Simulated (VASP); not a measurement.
Crystal: CdBi2As4.

```
CELL_PARAMETERS angstrom
0.00000 5.80954 0.00000
5.80954 0.00000 0.00000
2.90477 2.90477 -5.80533
ATOMIC_POSITIONS crystal
Cd 0.00000 0.00000 0.00000
Bi 0.50000 0.50000 0.00000
Bi 0.75000 0.25000 0.50000
As 0.37000 0.39000 0.74000
As 0.61000 0.11000 0.26000
As 0.89000 0.87000 0.74000
As 0.13000 0.63000 0.26000
```

| Property | Result |
| --- | --- |
| Program | VASP 6.6.1 |
| Task | relaxation of the atoms |
| Functional | PBE |
| Potentials or basis | VASP PAW PBE potentials, release 64 (Cd, Bi_d, As) |
| Cutoff | 520 eV |
| k mesh | 5 × 5 × 5 |
| Occupations | methfessel-paxton, width 0.0216 eV |
| Spin | no spin polarisation |

At the start: pressure 12.6 GPa; volume 27.99 Å³/atom.

Question: Where does the relaxation end?

Answer: Over 15 steps the energy falls by 345.6 meV/atom at a fixed cell; space group I-4 (No. 82, to 0.1 Å) before and after.

The path:
| step | energy change (eV) | largest force (eV/Å) | pressure (GPa) |
| --- | --- | --- | --- |
| 1 | 0.0000 | 2.2610 | 12.58 |
| 2 | -0.8465 | 1.6549 | 9.47 |
| 3 | -2.0865 | 0.8271 | 2.04 |
| 4 | -2.2571 | 0.6479 | 0.08 |
| 5 | -2.2750 | 0.5837 | -0.61 |
| 6 | -2.2760 | 0.5896 | -0.52 |
| 7 | -2.3722 | 0.3109 | -0.70 |
| 8 | -2.3978 | 0.1859 | -0.70 |
| 9 | -2.3640 | 0.3913 | -0.48 |
| 10 | -2.4014 | 0.1654 | -0.68 |
| 11 | -2.4111 | 0.1039 | -0.62 |
| 12 | -2.4183 | 0.0425 | -0.46 |
| 13 | -2.4191 | 0.0220 | -0.45 |
| 14 | -2.4192 | 0.0153 | -0.44 |
| 15 | -2.4194 | 0.0061 | -0.46 |

Final structure:
```yaml
crystal:
  lattice:
    - [0.00000, 5.80954, 0.00000]
    - [5.80954, 0.00000, 0.00000]
    - [2.90477, 2.90477, -5.80533]
  atoms:
    - { symbol: Cd, position: [0.00000, 0.00000, 0.00000] }
    - { symbol: Bi, position: [0.50000, 0.50000, 0.00000] }
    - { symbol: Bi, position: [0.75000, 0.25000, 0.50000] }
    - { symbol: As, position: [0.31207, 0.47401, 0.69911] }
    - { symbol: As, position: [0.52599, 0.01118, 0.30089] }
    - { symbol: As, position: [0.98882, 0.82688, 0.69911] }
    - { symbol: As, position: [0.17312, 0.68793, 0.30089] }
```

Cost: the PBE relaxation behind this (7 atoms in its input) needed 6.5 min (wall time) on 4 MPI ranks of Intel Xeon Platinum 8259CL (Skylake/Cascade Lake). Command: `mpirun -np 4 vasp_std > vasp.out`. The host was shared with other jobs, which can slow a run.
